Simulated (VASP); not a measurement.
# Al (R-3m) in VASP: further runs

Al is run at these levels: r2SCAN; tasks: relaxation of cell and atoms, single point.

All numbers are computed with VASP 6.6.1; they aren't measurements. Logs are shortened: lines on timing, memory, paths and dates and some standing lists are left out, and cuts for length are marked.

## Step 1: The cell of the first run

The structure is trigonal, space group R-3m (No. 166). The conventional cell has a = 3.049 Å, b = 3.049 Å, c = 5.906 Å, α = 90.00°, β = 90.00°, γ = 120.00°. Al (site symmetry -3m) has 12 Al at 2.64 to 3.05 Å within 3.5 Å.

## Step 2: Relaxation of cell and atoms, r2SCAN

Contents of POSCAR:

```
Al
1.0
    1.5244540634      0.8801439639      1.9685719546
   -1.5244540634      0.8801439639      1.9685719546
    0.0000000000     -1.7602879277      1.9685719546
Al
1
Direct
    0.0000000000      0.0000000000      0.0000000000
```

Contents of INCAR.step1:

```
SYSTEM = Al
ALGO = Normal ; EDIFF = 1E-5
EDIFFG = -0.005 ; ENCUT = 550
GGA = PE ; GGA_COMPAT = .FALSE.
IBRION = 2 ; ISIF = 3
ISMEAR = 0 ; LASPH = .TRUE.
LCHARG = .FALSE. ; LREAL = .FALSE.
LWAVE = .TRUE. ; NELM = 120
NELMIN = 4 ; NSW = 100
PREC = Accurate ; SIGMA = 0.1
```

Contents of INCAR.step2:

```
SYSTEM = Al
ALGO = Normal ; EDIFF = 1E-7
EDIFFG = -0.04 ; ENCUT = 550
GGA_COMPAT = .FALSE. ; IBRION = 2
ISIF = 3 ; ISMEAR = 0
ISTART = 1 ; LASPH = .TRUE.
LCHARG = .FALSE. ; LMIXTAU = .TRUE.
LREAL = .FALSE. ; LWAVE = .FALSE.
METAGGA = R2SCAN ; NELM = 120
NELMIN = 4 ; NSW = 90
PREC = Accurate ; SIGMA = 0.1
```

Contents of KPOINTS:

```
k-points
0
G
  9 9 9
  0 0 0
```

Potentials or basis: VASP PAW PBE potentials, release 64 (Al).

On the command line:

```
$ cat potpaw_PBE.64/Al/POTCAR > POTCAR
$ cp INCAR.step1 INCAR
$ mpirun -np 1 vasp_std > vasp.out
$ cp INCAR.step2 INCAR
$ mpirun -np 1 vasp_std > vasp.out
```

OUTCAR:

```text
SYSTEM = Al
   EDIFF = 1E-7
   EDIFFG = -0.04
   ENCUT = 550
   IBRION = 2
   ISIF = 3
   ISMEAR = 0
   ISTART = 1
   LASPH = .TRUE.
   LREAL = .FALSE.
   METAGGA = R2SCAN
   NELM = 120
   NELMIN = 4
   NSW = 90
   PREC = Accurate

 ion  position               nearest neighbor table
   1  0.000  0.000  0.000-

  LATTYP: Found a trigonal (rhomboedric) cell.
 ALAT       =     2.6408122101
 COS(alpha) =     0.3335253405

  Lattice vectors:

 A1 = (   1.5244540634,   0.8801439639,   1.9685719546)
 A2 = (  -1.5244540634,   0.8801439639,   1.9685719546)
 A3 = (   0.0000000000,  -1.7602879277,   1.9685719546)

Analysis of symmetry for initial positions (statically):
=====================================================================
 Subroutine PRICEL returns:
 Original cell was already a primitive cell.

 Routine SETGRP: Setting up the symmetry group for a
 trigonal (rhombohedral) supercell.

 Subroutine GETGRP returns: Found 12 space group operations
 (whereof 12 operations were pure point group operations)
 out of a pool of 12 trial point group operations.

The static configuration has the point symmetry D_3d.

Analysis of symmetry for dynamics (positions and initial velocities):
=====================================================================
 Subroutine PRICEL returns:
 Original cell was already a primitive cell.

 Routine SETGRP: Setting up the symmetry group for a
 trigonal (rhombohedral) supercell.

 Subroutine GETGRP returns: Found 12 space group operations
 (whereof 12 operations were pure point group operations)
 out of a pool of 12 trial point group operations.

The dynamic configuration has the point symmetry D_3d.

 Subroutine INISYM returns: Found 12 space group operations
 (whereof 12 operations are pure point group operations),
 and found     1 'primitive' translations

----------------------------------------------------------------------------------------

                                     Primitive cell

  volume of cell :      15.8479

  direct lattice vectors                    reciprocal lattice vectors
     1.524454063  0.880143964  1.968571955     0.327986269  0.189362961  0.169327483
    -1.524454063  0.880143964  1.968571955    -0.327986269  0.189362961  0.169327483
     0.000000000 -1.760287928  1.968571955     0.000000000 -0.378725921  0.169327483

  length of vectors
[... 104 lines left out ...]
   LORBIT       =      0    0 simple, 1 ext, 2 COOP (PROOUT), +10 PAW based schemes
   METAGGA = R2SCAN    functional components
   LHFCALC =     F    Hartree Fock is set to
   AEXX    =    0.0000 exact exchange contribution
   IVDW    =     0    specifies the selected vdW correction
   LEPSILON=     F    determine dielectric tensor
   LRPA    =     F    only Hartree local field effects (RPA)
 conjugate gradient relaxation of ions
 non-spin polarized calculation
 Gauss-broadening in eV      SIGMA  =   0.10
  energy-cutoff  :      550.00
  volume of cell :       15.85
 maximum number of plane-waves:       476
   NGX = 11   NGY = 11   NGZ = 11

--------------------------------------- Ionic step        1  -------------------------------------------

 number of electron       3.0000000 magnetization

 Free energy of the ion-electron system (eV)
  ---------------------------------------------------
  ext. energy  EPLUGINS =         0.00000000
  ---------------------------------------------------
  free energy    TOTEN  =        -6.58651395 eV

  energy without entropy =       -6.58367350  energy(sigma->0) =       -6.58509372

------------------------ aborting loop because EDIFF is reached ----------------------------------------

  FORCE on cell =-STRESS in cart. coord.  units (eV):
  Direction    XX          YY          ZZ          XY          YZ          ZX
  --------------------------------------------------------------------------------------
  -------------------------------------------------------------------------------------
  Total        0.0466983      0.0466983      1.8275107     -0.0000000      0.0000000      0.0000000
  in kB        4.7210808      4.7210808    184.7565769     -0.0000000      0.0000000      0.0000000
  external PRESSURE =      64.7329128 kB  Pullay stress =       0.0000000 kB
[... 86 lines left out ...]
  FREE ENERGIE OF THE ION-ELECTRON SYSTEM (eV)
  ---------------------------------------------------
  free  energy   TOTEN  =        -6.6629827612 eV

  energy  without entropy=       -6.6602199700  energy(sigma->0) =       -6.66160137

[... ionic steps 4 to 9 ...]

--------------------------------------- Ionic step       10  -------------------------------------------

 number of electron       3.0000000 magnetization

------------------------ aborting loop because EDIFF is reached ----------------------------------------
[... 65 lines left out ...]
--------------------------------------- Ionic step       12  -------------------------------------------

 number of electron       3.0000000 magnetization

 Free energy of the ion-electron system (eV)
  ---------------------------------------------------
  ext. energy  EPLUGINS =         0.00000000
  ---------------------------------------------------
  free energy    TOTEN  =        -6.71326622 eV

  energy without entropy =       -6.71169951  energy(sigma->0) =       -6.71248287

 E-fermi :   8.3995     XC(G=0): -11.0378

 val. band max:        8.3769077443   @ k =   0.4444   0.2222   0.0000
 cond. band min:       8.4901808546   @ k =  -0.2222   0.3333   0.2222
 fundamental gap:      0.1132731103
 Fermi energy:         8.3994982417

 k-point     1 :       0.0000    0.0000    0.0000
  band No.  band energies     occupation
      1      -3.7028      2.00000
      2      21.2562      0.00000
      3      21.2562      0.00000
      4      23.4011      0.00000
      5      23.4011      0.00000
[... 177 lines left out ...]
 k-point    24 :       0.4444    0.4444    0.0000
  band No.  band energies     occupation
      1       3.8225      2.00000
      2       8.2769      1.91713
      3      13.8981      0.00000
      4      13.9259      0.00000
      5      15.4902      0.00000

 [... further k-points ...]

------------------------ aborting loop because EDIFF is reached ----------------------------------------

  FORCE on cell =-STRESS in cart. coord.  units (eV):
  Direction    XX          YY          ZZ          XY          YZ          ZX
  --------------------------------------------------------------------------------------
  -------------------------------------------------------------------------------------
  Total        0.0347030      0.0347030      0.0212212     -0.0000000      0.0000000      0.0000000
  in kB        3.4919695      3.4919695      2.1353771     -0.0000000      0.0000000      0.0000000
  external PRESSURE =       3.0397720 kB  Pullay stress =       0.0000000 kB
[... 16 lines left out ...]
  FREE ENERGIE OF THE ION-ELECTRON SYSTEM (eV)
  ---------------------------------------------------
  free  energy   TOTEN  =        -6.7132662203 eV

  energy  without entropy=       -6.7116995144  energy(sigma->0) =       -6.71248287

 reached required accuracy - stopping structural energy minimisation
```

Wall time 4.2 min (1 thread of Intel Xeon (Emerald Rapids), shared host); peak memory 0.13 GiB.

What came out:

```yaml
Free_energy: -6.7133 eV
Relaxed_volume: 15.92 Å³/atom
Relaxed_cell: a = 2.772 Å, b = 2.772 Å, c = 2.772 Å, α = 62.57°, β = 62.57°, γ = 62.57°
Space_group_after_relaxing_to_0.1_Å: R-3m (No. 166)
Energy_gained_by_relaxing: 126.8 meV/atom
Ionic_steps: 12
Pressure_after_relaxing: 0.3 GPa
Band_gap_on_the_k_mesh: zero (an odd number of electrons rules out a gap without spin polarisation)
```

Stress tensor (GPa, compression positive):
```
0.35 0.00 0.00
0.00 0.35 0.00
0.00 0.00 0.21
```

The path:
| step | energy change (eV) | largest force (eV/Å) | pressure (GPa) | volume (Å³) |
| --- | --- | --- | --- | --- |
| 1 | 0.0000 | 0.0000 | 6.47 | 15.85 |
| 2 | -0.0767 | 0.0000 | -4.21 | 17.32 |
| 3 | -0.0765 | 0.0000 | -5.41 | 17.56 |
| 4 | -0.0771 | 0.0000 | -4.78 | 17.43 |
| 5 | -0.1181 | 0.0000 | -3.58 | 16.71 |
| 6 | -0.1206 | 0.0000 | -3.18 | 16.56 |
| 7 | -0.1211 | 0.0000 | -1.97 | 16.26 |
| 8 | -0.1212 | 0.0000 | -2.47 | 16.37 |
| 9 | -0.1257 | 0.0000 | 1.42 | 15.73 |
| 10 | -0.1263 | 0.0000 | 0.40 | 15.88 |
| 11 | -0.1263 | 0.0000 | 0.34 | 15.89 |
| 12 | -0.1268 | 0.0000 | 0.30 | 15.92 |

Final structure:
```cif
data_structure
_symmetry_space_group_name_H-M 'P 1'
_symmetry_Int_Tables_number 1
_cell_length_a 2.7719
_cell_length_b 2.7719
_cell_length_c 2.7719
_cell_angle_alpha 62.571
_cell_angle_beta 62.571
_cell_angle_gamma 62.571
_cell_volume 15.92
loop_
_atom_site_label
_atom_site_type_symbol
_atom_site_fract_x
_atom_site_fract_y
_atom_site_fract_z
_atom_site_occupancy
Al1 Al 0.00000 0.00000 0.00000 1
```

Levels at points of the mesh, in eV from the Fermi level:
```
           k point  band 1  band 2  band 3  band 4
(0.00, 0.00, 0.00)  -12.10   12.86   12.86   15.00
```

Caveat: the PAW data sets were made with another functional, which shifts forces and pressure a little.

## Step 3: Single point, r2SCAN

POSCAR is that of step 2.

Contents of INCAR.step1:

```
SYSTEM = Al
PREC     = Accurate       ! precision mode
ENCUT    = 550            ! plane-wave cutoff, eV
ISMEAR   = 0              ! smearing method
SIGMA    = 0.1            ! smearing width, eV
LREAL    = .False.        ! projectors in reciprocal space
LASPH    = .True.         ! aspherical terms in the spheres
NELM     = 120            ! most SCF steps
NBANDS   = 8              ! bands
GGA      = PE             ! functional
ALGO     = Normal         ! electronic algorithm
EDIFF    = 1E-5           ! SCF threshold, eV
LWAVE    = .True.         ! write WAVECAR
LCHARG   = .False.        ! write CHGCAR
GGA_COMPAT= .False.
```

Contents of INCAR.step2:

```
SYSTEM = Al
PREC     = Accurate       ! precision mode
ENCUT    = 550            ! plane-wave cutoff, eV
EDIFF    = 1E-6           ! SCF threshold, eV
ISMEAR   = 0              ! smearing method
SIGMA    = 0.1            ! smearing width, eV
LREAL    = .False.        ! projectors in reciprocal space
LASPH    = .True.         ! aspherical terms in the spheres
NELM     = 120            ! most SCF steps
ALGO     = Normal         ! electronic algorithm
ISIF     = 2              ! what is computed and relaxed
LWAVE    = .False.        ! write WAVECAR
LCHARG   = .True.         ! write CHGCAR
METAGGA  = R2SCAN         ! meta-GGA
LMIXTAU  = .True.       
LELF     = .True.         ! ELF
LVHAR    = .True.       
NBANDS   = 8              ! bands
ISTART   = 1            
GGA_COMPAT= .False.
```

Contents of KPOINTS:

```
Automatic mesh
0
Gamma
  9 9 9
  0 0 0
```

Potentials or basis: VASP PAW PBE potentials, release 64 (Al).

On the command line:

```
$ cat potpaw_PBE.64/Al/POTCAR > POTCAR
$ cp INCAR.step1 INCAR
$ mpirun -np 1 vasp_std > vasp.out
$ cp INCAR.step2 INCAR
$ mpirun -np 1 vasp_std > vasp.out
```

OUTCAR:

```text
SYSTEM = Al
   PREC = Accurate
   ENCUT = 550
   EDIFF = 1E-6
   ISMEAR = 0
   LREAL = .False.
   LASPH = .True.
   NELM = 120
   ISIF = 2
   METAGGA = R2SCAN
   ISTART = 1

 ion  position               nearest neighbor table
   1  0.000  0.000  0.000-

  LATTYP: Found a trigonal (rhomboedric) cell.
 ALAT       =     2.6408122101
 COS(alpha) =     0.3335253405

  Lattice vectors:

 A1 = (   1.5244540634,   0.8801439639,   1.9685719546)
 A2 = (  -1.5244540634,   0.8801439639,   1.9685719546)
 A3 = (   0.0000000000,  -1.7602879277,   1.9685719546)

Analysis of symmetry for initial positions (statically):
=====================================================================
 Subroutine PRICEL returns:
 Original cell was already a primitive cell.

 Routine SETGRP: Setting up the symmetry group for a
 trigonal (rhombohedral) supercell.

 Subroutine GETGRP returns: Found 12 space group operations
 (whereof 12 operations were pure point group operations)
 out of a pool of 12 trial point group operations.

The static configuration has the point symmetry D_3d.

Analysis of symmetry for dynamics (positions and initial velocities):
=====================================================================
 Subroutine PRICEL returns:
 Original cell was already a primitive cell.

 Routine SETGRP: Setting up the symmetry group for a
 trigonal (rhombohedral) supercell.

 Subroutine GETGRP returns: Found 12 space group operations
 (whereof 12 operations were pure point group operations)
 out of a pool of 12 trial point group operations.

The dynamic configuration has the point symmetry D_3d.

 Subroutine INISYM returns: Found 12 space group operations
 (whereof 12 operations are pure point group operations),
 and found     1 'primitive' translations

----------------------------------------------------------------------------------------

                                     Primitive cell

  volume of cell :      15.8479
[... 109 lines left out ...]
  Fermi-wavevector in a.u.,A,eV,Ry     =   0.939994  1.776331 12.021953  0.883589
  Thomas-Fermi vector in A             =   2.067361
   LORBIT       =      0    0 simple, 1 ext, 2 COOP (PROOUT), +10 PAW based schemes
   METAGGA = R2SCAN    functional components
   LHFCALC =     F    Hartree Fock is set to
   AEXX    =    0.0000 exact exchange contribution
   IVDW    =     0    specifies the selected vdW correction
   LEPSILON=     F    determine dielectric tensor
   LRPA    =     F    only Hartree local field effects (RPA)
 non-spin polarized calculation
 Gauss-broadening in eV      SIGMA  =   0.10
  energy-cutoff  :      550.00
  volume of cell :       15.85
 maximum number of plane-waves:       476
   NGX = 11   NGY = 11   NGZ = 11

 number of electron       3.0000000 magnetization

 Free energy of the ion-electron system (eV)
  ---------------------------------------------------
  ext. energy  EPLUGINS =         0.00000000
  ---------------------------------------------------
  free energy    TOTEN  =        -6.58651398 eV

  energy without entropy =       -6.58367388  energy(sigma->0) =       -6.58509393

 E-fermi :   8.4050     XC(G=0): -11.0414

 val. band max:        8.3883826897   @ k =  -0.2222   0.3333   0.1111
 cond. band min:       8.4888679370   @ k =  -0.3333  -0.4444   0.2222
 fundamental gap:      0.1004852472
 Fermi energy:         8.4049991485

 k-point     1 :       0.0000    0.0000    0.0000
  band No.  band energies     occupation
      1      -3.7162      2.00000
      2      19.4259      0.00000
      3      19.4259      0.00000
      4      21.6916      0.00000
      5      21.6916      0.00000
      6      22.6840      0.00000
      7      25.9618      0.00000
      8      30.6229      0.00000
[... 243 lines left out ...]
 k-point    24 :       0.4444    0.4444    0.0000
  band No.  band energies     occupation
      1       3.9825      2.00000
      2       8.5639      0.02466
      3      11.8391      0.00000
      4      12.9523      0.00000
      5      18.5669      0.00000
      6      20.7866      0.00000
      7      32.8607      0.00000
      8      36.0644      0.00000

 [... further k-points ...]

------------------------ aborting loop because EDIFF is reached ----------------------------------------

  FORCE on cell =-STRESS in cart. coord.  units (eV):
  Direction    XX          YY          ZZ          XY          YZ          ZX
  --------------------------------------------------------------------------------------
  -------------------------------------------------------------------------------------
  Total        0.0474482      0.0474482      1.8281777     -0.0000000      0.0000000      0.0000000
  in kB        4.7968899      4.7968899    184.8240062     -0.0000000      0.0000000      0.0000000
  external PRESSURE =      64.8059287 kB  Pullay stress =       0.0000000 kB

 VOLUME and BASIS-vectors are now :
 -----------------------------------------------------------------------------
  energy-cutoff  :      550.00
  volume of cell :       15.85
      direct lattice vectors                 reciprocal lattice vectors
     1.524454063  0.880143964  1.968571955     0.327986269  0.189362961  0.169327483
    -1.524454063  0.880143964  1.968571955    -0.327986269  0.189362961  0.169327483
     0.000000000 -1.760287928  1.968571955     0.000000000 -0.378725921  0.169327483

 POSITION                                       TOTAL-FORCE (eV/Angst)
 -----------------------------------------------------------------------------------
      0.00000      0.00000      0.00000         0.000000      0.000000      0.000000
 -----------------------------------------------------------------------------------
    total drift:                               -0.000000     -0.000000      0.000000

  FREE ENERGIE OF THE ION-ELECTRON SYSTEM (eV)
  ---------------------------------------------------
  free  energy   TOTEN  =        -6.5865139755 eV

  energy  without entropy=       -6.5836738837  energy(sigma->0) =       -6.58509393
```

OUTCAR.step1:

```text
SYSTEM = Al
   PREC = Accurate
   ENCUT = 550
   ISMEAR = 0
   LREAL = .False.
   LASPH = .True.
   NELM = 120
[... 481 lines left out ...]
 -----------------------------------------------------------------------------------
      0.00000      0.00000      0.00000        -0.000000      0.000000     -0.000000
 -----------------------------------------------------------------------------------
    total drift:                                0.000000     -0.000000      0.000000

  FREE ENERGIE OF THE ION-ELECTRON SYSTEM (eV)
  ---------------------------------------------------
  free  energy   TOTEN  =        -3.6106059777 eV

  energy  without entropy=       -3.6081875789  energy(sigma->0) =       -3.60939678
```

It took 42 s on 1 thread of Intel Xeon 8481C, shared host; peak memory 0.12 GiB.

What came out:

```
Free energy            : -6.5865 eV
Pressure               : 6.5 GPa
Band gap on the k mesh : zero (an odd number of electrons rules out a gap without spin polarisation)
```

Caveat: the stress differs along the axes, from 0 to 18 GPa; the PAW data sets were made with another functional, which shifts forces and pressure a little.

The gap in the log of VASP goes by the Fermi energy; the results here count the filled bands.